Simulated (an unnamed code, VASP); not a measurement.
## Two plane-wave programs on Y3ScRu4

```
Y Sc Ru
1.0
    -3.35928    3.35928    3.35928
     3.35928   -3.35928    3.35928
     3.35928    3.35928   -3.35928
Y Sc Ru
3 1 4
Cartesian
  3.3593 0.0000 0.0000
  0.0000 3.3593 0.0000
  0.0000 0.0000 3.3593
  0.0000 0.0000 0.0000
  1.6796 1.6796 1.6796
  1.6796 1.6796 -1.6796
  1.6796 -1.6796 1.6796
  -1.6796 1.6796 1.6796
```

Alike in both runs: functional PBE; k mesh 8 × 8 × 8; occupations gaussian, width 0.1 eV; no spin polarisation.

The unnamed code relaxed the structure, and its values are those at the end. VASP's run is a single point on that final structure, the one shown.

|  | VASP | unnamed code |
| --- | --- | --- |
| version | VASP 6.6.1 | unnamed code |
| potentials or method | VASP PAW PBE potentials, release 64 (Y_sv, Sc_sv, Ru_pv) | scalar-relativistic, plane waves, PAW |
| plane-wave cutoff (eV) | 520 | 420 |
| valence electrons in the cell | 100 | 108 |

The unnamed code gave:

- gap on the k mesh at the Fermi level (eV): none
- pressure (GPa): 0.0

**Question.** Which values does VASP return?

**Answer.** gap on the k mesh at the Fermi level (eV): none; pressure (GPa): -0.1.

A gap of «none» marks a metal or a gap that the smearing closes. With one functional, cell and mesh, what is left measures potentials, basis and numerics. VASP's potentials hold 100 valence electrons a cell and the unnamed code's 108, so a difference there can come from the potentials and not from the codes.

Run times:

|  | unnamed code | VASP |
| --- | --- | --- |
| wall time | 70 s | not given |
| run on | 1 thread | 1 core |
| processor | Arm Neoverse V1 | Intel Xeon Platinum 8488C (Sapphire Rapids) |
| launch command | `dft run input.yaml --threads 1 --pin off --max-ram 2560MiB --backend cpu --events-out ev --progress --plain --runs-dir out` | `mpirun -np 1 vasp_std > vasp.out` |

Each time is that of a single run on a host shared with other jobs, which can slow it. The unnamed code's time covers its whole relaxation, of 4 steps. The unnamed code was a development build. These times show the scale of the cost.
